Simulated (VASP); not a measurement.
# CaF2 in VASP: notebook

CaF2 is run at these levels: PBE; tasks: single point.

Program: VASP 6.6.1. These are calculated values, not measurements. Logs are shortened: lines on timing, memory, paths and dates and some standing lists are left out, and cuts for length are marked.

**1. The cell of the first run**

The cell holds a slab with vacuum, 24 atoms: a = 5.360 Å, b = 5.360 Å, c = 22.381 Å, α = 90.00°, β = 90.00°, γ = 90.00°.

**2. Single point, PBE**

INCAR

```
ALGO     = Normal         # electronic algorithm
EDIFF    = 1E-6           # SCF threshold, eV
ENCUT    = 520            # plane-wave cutoff, eV
GGA      = PE             # functional
GGA_COMPAT= F            
ISIF     = 2              # what is computed and relaxed
ISMEAR   = -1             # smearing method
LASPH    = T              # aspherical terms in the spheres
LCHARG   = F              # write CHGCAR
LREAL    = F              # projectors in reciprocal space
LWAVE    = F              # write WAVECAR
NBANDS   = 114            # bands
NELM     = 120            # most SCF steps
NELMDL   = -8           
PREC     = Accurate       # precision mode
SIGMA    = 0.05           # smearing width, eV
```

KPOINTS

```
k-points
0
Gamma
  2 2 1
```

POSCAR

```
CaF2
1.0
    5.3604000000      0.0000000000      0.0000000000
    0.0000000000      5.3604000000      0.0000000000
    0.0000000000      0.0000000000     22.3807000000
Ca F
8 16
Direct
    0.0000000000      0.0000000000      0.0446813549
   -0.0277964331      0.4860458175      0.1867591273
    0.4722222222     -0.0319192598      0.1937160142
    0.5000000000      0.5000000000      0.0446813549
    0.0257256921     -0.0300910380      0.3223044856
   -0.0038429968      0.5280762630      0.4553566242
    0.5101298411     -0.0727744198      0.4639577851
    0.5163793747      0.5009327662      0.3148650400
    0.2558391165      0.6872994553      0.2440584968
    0.1263898217      0.1517237520      0.2250331759
    0.2500000000      0.2500000000      0.1045588386
    0.2500000000      0.7500000000      0.1045588386
    0.7500000000      0.7500000000      0.1045588386
    0.7500000000      0.2500000000      0.1045588386
    0.6398589657      0.3137265876      0.2181611835
    0.7482463995      0.7914894411      0.2498983499
    0.2922356541      0.6619282143      0.5232410068
    0.1727296470      0.1482725170      0.4595879485
    0.4567196478      0.0710208193      0.3263481482
    0.2744198194      0.6889411238      0.3813419598
    0.7623871353      0.7631333483      0.3912790931
    0.9307700918      0.3588911275      0.3369197568
    0.6864786210      0.2638609059      0.4754811065
    0.7836355496      0.7469032162      0.5310423713
```

Potentials or basis: VASP PAW PBE potentials, release 64 (Ca_sv, F).

The run is started by

```
> cat potpaw_PBE.64/Ca_sv/POTCAR potpaw_PBE.64/F/POTCAR > POTCAR
> mpirun -np 1 vasp_std > vasp.out
```

OUTCAR:

```text
EDIFF = 1E-6
   ENCUT = 520
   GGA = PE
   ISIF = 2
   ISMEAR = -1
   LASPH = T
   LREAL = F
   NELM = 120
   NELMDL = -8
   PREC = Accurate

 ion  position               nearest neighbor table
   1  0.000  0.000  0.045-  11 2.32  12 2.32  13 2.32  14 2.32
   2  0.972  0.486  0.187-  15 2.13  10 2.15   9 2.26  16 2.47  14 2.53
   3  0.472  0.968  0.194-  15 2.13  16 2.16   9 2.21  10 2.21
   4  0.500  0.500  0.045-  11 2.32  12 2.32  13 2.32  14 2.32
   5  0.026  0.970  0.322-  22 2.17  21 2.37  19 2.37  16 2.40  20 2.41  10 2.45
   6  0.996  0.528  0.455-  23 2.23  18 2.25  21 2.28  17 2.31  24 2.35  20 2.39
   7  0.510  0.927  0.464-  23 2.05  18 2.16  17 2.27  21 2.29  24 2.31
   8  0.516  0.501  0.315-  20 2.22   9 2.34  19 2.34  22 2.40  16 2.47  15 2.48
   9  0.256  0.687  0.244-   3 2.21   2 2.26   8 2.34
  10  0.126  0.152  0.225-   2 2.15   3 2.21   5 2.45
  11  0.250  0.250  0.105-   1 2.32   4 2.32
  12  0.250  0.750  0.105-   1 2.32   4 2.32
  13  0.750  0.750  0.105-   1 2.32   4 2.32
  14  0.750  0.250  0.105-   1 2.32   4 2.32   2 2.53
  15  0.640  0.314  0.218-   2 2.13   3 2.13   8 2.48
  16  0.748  0.791  0.250-   3 2.16   5 2.40   8 2.47   2 2.47
  17  0.292  0.662  0.523-   7 2.27   6 2.31
  18  0.173  0.148  0.460-   7 2.16   6 2.25
  19  0.457  0.071  0.326-   8 2.34   5 2.37
  20  0.274  0.689  0.381-   8 2.22   6 2.39   5 2.41
  21  0.762  0.763  0.391-   6 2.28   7 2.29   5 2.37
  22  0.931  0.359  0.337-   5 2.17   8 2.40
  23  0.686  0.264  0.475-   7 2.05   6 2.23
  24  0.784  0.747  0.531-   7 2.31   6 2.35

  LATTYP: Found a simple tetragonal cell.
 ALAT       =     5.3604000000
 C/A-ratio  =     4.1751921498

  Lattice vectors:

 A1 = (   5.3604000000,   0.0000000000,   0.0000000000)
 A2 = (   0.0000000000,   5.3604000000,   0.0000000000)
 A3 = (   0.0000000000,   0.0000000000,  22.3807000000)

Analysis of symmetry for initial positions (statically):
=====================================================================
 Subroutine PRICEL returns:
 Original cell was already a primitive cell.

 Routine SETGRP: Setting up the symmetry group for a
 simple tetragonal supercell.

 Subroutine GETGRP returns: Found  1 space group operations
 (whereof  1 operations were pure point group operations)
 out of a pool of 16 trial point group operations.

The static configuration has the point symmetry C_1 .

Analysis of symmetry for dynamics (positions and initial velocities):
=====================================================================
 Subroutine PRICEL returns:
 Original cell was already a primitive cell.

 Routine SETGRP: Setting up the symmetry group for a
 simple tetragonal supercell.

 Subroutine GETGRP returns: Found  1 space group operations
 (whereof  1 operations were pure point group operations)
 out of a pool of 16 trial point group operations.

The dynamic configuration has the point symmetry C_1 .

 Subroutine INISYM returns: Found  1 space group operations
 (whereof  1 operations are pure point group operations),
 and found     1 'primitive' translations

----------------------------------------------------------------------------------------

                                     Primitive cell

  volume of cell :     643.0845

  direct lattice vectors                    reciprocal lattice vectors
     5.360400000  0.000000000  0.000000000     0.186553242  0.000000000  0.000000000
     0.000000000  5.360400000  0.000000000     0.000000000  0.186553242  0.000000000
     0.000000000  0.000000000 22.380700000     0.000000000  0.000000000  0.044681355

  length of vectors
     5.360400000  5.360400000 22.380700000     0.186553242  0.186553242  0.044681355

  position of ions in fractional coordinates (direct lattice)
     0.000000000  0.000000000  0.044681355
     0.972203567  0.486045817  0.186759127
     0.472222222  0.968080740  0.193716014
     0.500000000  0.500000000  0.044681355
     0.025725692  0.969908962  0.322304486
     0.996157003  0.528076263  0.455356624
[... 16 lines left out ...]
     0.686478621  0.263860906  0.475481106
     0.783635550  0.746903216  0.531042371

  ion indices of the primitive-cell ions
   primitive index   ion index
                 1           1
                 2           2
                 3           3
                 4           4
                 5           5
                 6           6
[... 16 lines left out ...]
                23          23
                24          24

----------------------------------------------------------------------------------------

 KPOINTS: k-points

Automatic generation of k-mesh.
 Grid dimensions read from file:
 generate k-points for:    2    2    1

 Generating k-lattice:

  Cartesian coordinates                     Fractional coordinates (reciprocal lattice)
     0.093276621  0.000000000  0.000000000     0.500000000  0.000000000  0.000000000
     0.000000000  0.093276621  0.000000000     0.000000000  0.500000000  0.000000000
     0.000000000  0.000000000  0.044681355     0.000000000  0.000000000  1.000000000

  Length of vectors
     0.093276621  0.093276621  0.044681355

  Shift w.r.t. Gamma in fractional coordinates (k-lattice)
     0.000000000  0.000000000  0.000000000

 Subroutine IBZKPT returns following result:
 ===========================================

 Found      4 irreducible k-points:

 Following reciprocal coordinates:
            Coordinates               Weight
  0.000000  0.000000  0.000000      1.000000
  0.500000  0.000000  0.000000      1.000000
  0.000000  0.500000  0.000000      1.000000
  0.500000  0.500000  0.000000      1.000000
   k-points           NKPTS =      4   k-points in BZ     NKDIM =      4   number of bands    NBANDS=    114
   number of dos      NEDOS =    301   number of ions     NIONS =     24
   total plane-waves  NPLWV = 268800
   dimension x,y,z NGX =    40 NGY =   40 NGZ =  168
   dimension x,y,z NGXF=    80 NGYF=   80 NGZF=  336
   ions per type =               8  16
   NGX,Y,Z   is equivalent  to a cutoff of  12.41, 12.41, 12.48 a.u.
   NGXF,Y,Z  is equivalent  to a cutoff of  24.81, 24.81, 24.96 a.u.
 SYSTEM =  unknown system
   PREC   = accura    normal or accurate (medium, high low for compatibility)
   ISTART =      0    job   : 0-new  1-cont  2-samecut
   ICHARG =      2    charge: 1-file 2-atom 10-const
   ISPIN  =      1    spin polarized calculation?
   LNONCOLLINEAR =      F non collinear calculations
   LSORBIT =      F    spin-orbit coupling
   LASPH  =      T    aspherical Exc in radial PAW
   ENCUT  =  520.0 eV  38.22 Ry    6.18 a.u.   9.97  9.97 41.61*2*pi/ulx,y,z
   NELM   =    120;   NELMIN=  2; NELMDL= -8     # of ELM steps
   EDIFF  = 0.1E-05   stopping-criterion for ELM
   LREAL  =      F    real-space projection
   EDIFFG = 0.1E-04   stopping-criterion for IOM
   NSW    =      0    number of steps for IOM
   IBRION =     -1    ionic relax: 0-MD 1-quasi-New 2-CG
   NFREE  =      0    steps in history (QN), initial steepest desc. (CG)
   ISIF   =      2    stress and relaxation
   ISYM   =      2    0-nonsym 1-usesym 2-fastsym
   POTIM  = 0.5000    time-step for ionic-motion
   TEBEG  =    0.0;   TEEND  =   0.0 temperature during run
   PSTRESS=    0.0 pullay stress
   NELECT =     192.0000    total number of electrons
   NUPDOWN=      -1.0000    fix difference up-down
   EMIN   =  10.00;   EMAX   =-10.00  energy-range for DOS
   EFERMI =   0.00;   METHOD = LEGACY
   ISMEAR =    -1;   SIGMA  =   0.05  broadening in eV -4-tet -1-fermi 0-gaus
   EFERMI_NEDOS =   21; number of points for ismear=-14 and -15
   IALGO  =     38    algorithm
   IMIX   =      4    mixing-type and parameters
     AMIX     =   0.40;   BMIX     =  1.00
     AMIX_MAG =   1.60;   BMIX_MAG =  1.00
  volume/ion in A,a.u.               =      26.80       180.82
  Fermi-wavevector in a.u.,A,eV,Ry     =   1.094173  2.067687 16.289085  1.197214
  Thomas-Fermi vector in A             =   2.230472
   LORBIT       =      0    0 simple, 1 ext, 2 COOP (PROOUT), +10 PAW based schemes
   GGA     = PE    functional components
[... 5 lines left out ...]
 non-spin polarized calculation
  energy-cutoff  :      520.00
  volume of cell :      643.08
 maximum number of plane-waves:     17364
 NGX is ok and might be reduce to    40

 number of electron     191.9999894 magnetization

 Free energy of the ion-electron system (eV)
  ---------------------------------------------------
  ext. energy  EPLUGINS =         0.00000000
  ---------------------------------------------------
  free energy    TOTEN  =      -125.64022961 eV

  energy without entropy =     -125.51520988  energy(sigma->0) =     -125.57771974

 E-fermi :  -2.4746     XC(G=0):  -5.8240

 val. band max:       -2.5190192612   @ k =   0.0000   0.0000   0.0000
 cond. band min:      -2.4588896523   @ k =   0.0000   0.5000   0.0000
 fundamental gap:      0.0601296089
 Fermi energy:        -2.4745831030

 k-point     1 :       0.0000    0.0000    0.0000
  band No.  band energies     occupation
      1     -44.1694      2.00000
      2     -44.1501      2.00000
      3     -40.6773      2.00000
      4     -40.3761      2.00000
      5     -39.6323      2.00000
      6     -39.4205      2.00000
[... 100 lines left out ...]
    107       1.9566      0.00000
    108       2.6517      0.00000

 k-point     2 :       0.5000    0.0000    0.0000
  band No.  band energies     occupation
      1     -44.1608      2.00000
      2     -44.1587      2.00000
      3     -40.6765      2.00000
      4     -40.3767      2.00000
      5     -39.6316      2.00000
      6     -39.4210      2.00000
[... 100 lines left out ...]
    107       2.1181      0.00000
    108       2.1278      0.00000

 k-point     3 :       0.0000    0.5000    0.0000
  band No.  band energies     occupation
      1     -44.1608      2.00000
      2     -44.1587      2.00000
      3     -40.6765      2.00000
      4     -40.3767      2.00000
      5     -39.6316      2.00000
      6     -39.4209      2.00000
[... 100 lines left out ...]
    107       2.1139      0.00000
    108       2.1277      0.00000

 k-point     4 :       0.5000    0.5000    0.0000
  band No.  band energies     occupation
      1     -44.1607      2.00000
      2     -44.1587      2.00000
      3     -40.6764      2.00000
      4     -40.3765      2.00000
      5     -39.6315      2.00000
      6     -39.4208      2.00000
[... 100 lines left out ...]
    107       2.3549      0.00000
    108       2.3575      0.00000
 [bands above 108 left out]

------------------------ aborting loop because EDIFF is reached ----------------------------------------

  FORCE on cell =-STRESS in cart. coord.  units (eV):
  Direction    XX          YY          ZZ          XY          YZ          ZX
  --------------------------------------------------------------------------------------
  -------------------------------------------------------------------------------------
  Total        7.9473791      8.4765671    -15.0038549      0.7449143     -0.5728082     -0.5776094
  in kB       19.8000573     21.1184736    -37.3805231      1.8558756     -1.4270912     -1.4390529
  external PRESSURE =       1.1793359 kB  Pullay stress =       0.0000000 kB

 VOLUME and BASIS-vectors are now :
 -----------------------------------------------------------------------------
  energy-cutoff  :      520.00
  volume of cell :      643.08
      direct lattice vectors                 reciprocal lattice vectors
     5.360400000  0.000000000  0.000000000     0.186553242  0.000000000  0.000000000
     0.000000000  5.360400000  0.000000000     0.000000000  0.186553242  0.000000000
     0.000000000  0.000000000 22.380700000     0.000000000  0.000000000  0.044681355

 POSITION                                       TOTAL-FORCE (eV/Angst)
 -----------------------------------------------------------------------------------
      0.00000      0.00000      1.00000        -0.002907      0.107173      3.062197
      5.21140      2.60540      4.17980         0.231937      0.285814      0.180122
      2.53130      5.18930      4.33550        -0.255703      0.320946     -0.123250
      2.68020      2.68020      1.00000        -0.017166     -0.132271      3.056375
      0.13790      5.19910      7.21340         0.244370     -0.174786      0.340454
      5.33980      2.83070     10.19120         0.294681     -0.562557      0.363154
[... 16 lines left out ...]
      3.67980      1.41440     10.64160         0.408766      1.065201     -0.181792
      4.20060      4.00370     11.88510         0.083598     -0.172583     -0.454731
 -----------------------------------------------------------------------------------
    total drift:                               -0.001096     -0.001439     -0.001163

  FREE ENERGIE OF THE ION-ELECTRON SYSTEM (eV)
  ---------------------------------------------------
  free  energy   TOTEN  =      -125.6402296101 eV

  energy  without entropy=     -125.5152098783  energy(sigma->0) =     -125.57771974
```

Run time: 27 min. Hardware: 1 thread of Oxide Virtual Turin-like, shared host; peak memory 0.63 GiB.

Results:

```
Free energy            : -125.6402 eV
Largest force          : 3.064 eV/Å
Band gap on the k mesh : 0.03 eV (least direct gap 0.03 eV)
```

Forces on the atoms (eV/Å):
```
Ca  -0.003  0.107  3.062
Ca   0.232  0.286  0.180
Ca  -0.256  0.321 -0.123
Ca  -0.017 -0.132  3.056
Ca   0.244 -0.175  0.340
Ca   0.295 -0.563  0.363
Ca  -0.401 -0.781  0.021
Ca   0.642 -0.437  0.519
F   -0.262 -0.449 -0.086
F    0.062 -0.030 -0.221
F   -0.029  0.059 -1.591
F   -0.024 -0.035 -1.185
F   -0.024 -0.048 -1.130
F    0.125 -0.028 -1.847
F   -0.386  0.488  0.201
F    0.639 -0.654 -0.184
F   -0.158  0.135 -0.208
F   -0.310  0.180 -0.402
F   -0.395  0.819 -0.364
F   -0.366 -0.123  0.498
F    0.186  0.109 -0.077
F   -0.288  0.056 -0.187
F    0.409  1.065 -0.182
F    0.084 -0.173 -0.455
```

Levels at points of the mesh, in eV from the valence-band top:
```csv
k point,band 92,band 93,band 94,band 95,band 96,band 97,band 98,band 99,band 100,band 101
"(0.00, 0.00, 0.00)",-0.46,-0.37,-0.34,-0.26,-0.06,0.03,1.80,2.15,2.15,2.35
"(0.50, 0.00, 0.00)",-0.51,-0.44,-0.32,-0.28,-0.22,0.05,0.05,2.73,2.73,2.75
"(0.00, 0.50, 0.00)",-0.38,-0.31,-0.24,-0.07,0.00,0.03,0.06,2.72,2.73,2.75
"(0.50, 0.50, 0.00)",-0.46,-0.43,-0.31,-0.27,-0.23,0.65,0.66,1.34,1.34,3.33
```

Caveat: the k points lie up to 0.59 Å⁻¹ apart; the smearing spreads over this small gap; there is no dipole correction, which matters where the two faces differ; semilocal functionals underestimate gaps, and a narrow one can read as zero.

**3. Single point, PBE**

INCAR

```
  PREC = Accurate
  ENCUT = 520
  EDIFF = 1E-6
  ISMEAR = -1
  SIGMA = 0.05
  LREAL = False
  LASPH = True
  NELM = 120
  ALGO = Normal
  ISIF = 2
  LWAVE = False
  LCHARG = False
  GGA = PE
  NBANDS = 114
  GGA_COMPAT = False
  NELMDL = -8
```

KPOINTS

```
regular mesh
0
Gamma
  2 2 1
```

POSCAR

```
CaF2
1.0
    5.3604000000      0.0000000000      0.0000000000
    0.0000000000      5.3604000000      0.0000000000
    0.0000000000      0.0000000000     22.3807000000
Ca F
8 16
Direct
    0.0000000000      0.0000000000      0.0446813549
   -0.0258189687      0.5433922842      0.1948062393
    0.4603947467      0.0336355496      0.2040686842
    0.5000000000      0.5000000000      0.0446813549
    0.0190657414     -0.0593985523      0.3282873190
    0.0022013283      0.4709350049      0.4486365485
    0.4705245877     -0.0746586076      0.4668799457
    0.5042347586      0.5099805985      0.3185512517
    0.2241064100      0.7084919036      0.2542324413
    0.0531303634      0.1442802776      0.2069372272
    0.2500000000      0.2500000000      0.1045588386
    0.2500000000      0.7500000000      0.1045588386
    0.7500000000      0.7500000000      0.1045588386
    0.7500000000      0.2500000000      0.1045588386
    0.5794530259      0.4052122976      0.2045914560
    0.7445899560      0.8202372957      0.2567077884
    0.2696440564      0.6514998881      0.5137998365
    0.1238340422      0.0994701888      0.4347049020
    0.4051376763      0.1068763525      0.3070100578
    0.2615476457      0.6450451459      0.3813151510
    0.7505223491      0.7808372510      0.3928831538
    0.8654018357      0.3410379822      0.3285241302
    0.6251772256      0.3024028058      0.4737787469
    0.7493284083      0.7613424371      0.5276912697
```

Potentials or basis: VASP PAW PBE potentials, release 64 (Ca_sv, F).

The run is started by

```
> cat potpaw_PBE.64/Ca_sv/POTCAR potpaw_PBE.64/F/POTCAR > POTCAR
> mpirun -np 1 vasp_std > vasp.out
```

Run time: 24 min. Hardware: 1 thread of Oxide Virtual Turin-like, shared host; peak memory 0.62 GiB.

Results (log left out):

- Free energy: -125.8824 eV
- Largest force: 4.118 eV/Å
- Band gap on the k mesh: zero (bands 96 and 97 overlap by 0.03 eV)

Forces on the atoms (eV/Å):
```
Ca  -0.031  0.215  4.089
Ca  -0.951 -0.696 -0.912
Ca  -0.303 -0.517  0.004
Ca   0.030 -0.178  4.114
Ca   0.030  0.956  0.237
Ca  -1.114  0.650  0.710
Ca   0.922  0.269 -0.451
Ca   1.088 -0.209 -1.054
F    0.723  0.016  0.354
F    0.291  0.053  0.114
F    0.134  0.076 -2.377
F   -0.087 -0.007 -1.535
F    0.097  0.016 -1.659
F    0.077 -0.080 -2.542
F   -0.048  0.735  0.405
F   -0.064 -0.685 -0.095
F   -0.758 -0.526  0.356
F    0.077 -0.277 -0.481
F   -0.364  0.328  0.030
F   -0.798  0.585  0.910
F   -0.340 -0.456  0.069
F    0.706 -0.149  0.152
F    0.222  0.146 -0.355
F    0.463 -0.265 -0.084
```

Levels at points of the mesh, in eV from the Fermi level:
| k point | band 92 | band 93 | band 94 | band 95 | band 96 | band 97 | band 98 | band 99 | band 100 | band 101 |
| --- | --- | --- | --- | --- | --- | --- | --- | --- | --- | --- |
| (0.00, 0.00, 0.00) | -0.63 | -0.58 | -0.47 | -0.35 | -0.13 | -0.01 | 2.20 | 2.35 | 2.35 | 2.58 |
| (0.50, 0.00, 0.00) | -0.59 | -0.47 | -0.37 | -0.33 | -0.08 | 0.12 | 0.12 | 2.98 | 2.99 | 3.05 |
| (0.00, 0.50, 0.00) | -0.64 | -0.41 | -0.30 | -0.16 | 0.01 | 0.09 | 0.15 | 2.98 | 2.99 | 3.04 |
| (0.50, 0.50, 0.00) | -0.67 | -0.55 | -0.38 | -0.26 | -0.12 | 0.78 | 0.79 | 1.37 | 1.37 | 3.76 |

Caveat: the k points lie up to 0.59 Å⁻¹ apart; the atoms stand as in a frame of molecular dynamics; there is no dipole correction, which matters where the two faces differ.

The gap in the log of VASP goes by the Fermi energy; the results here count the filled bands.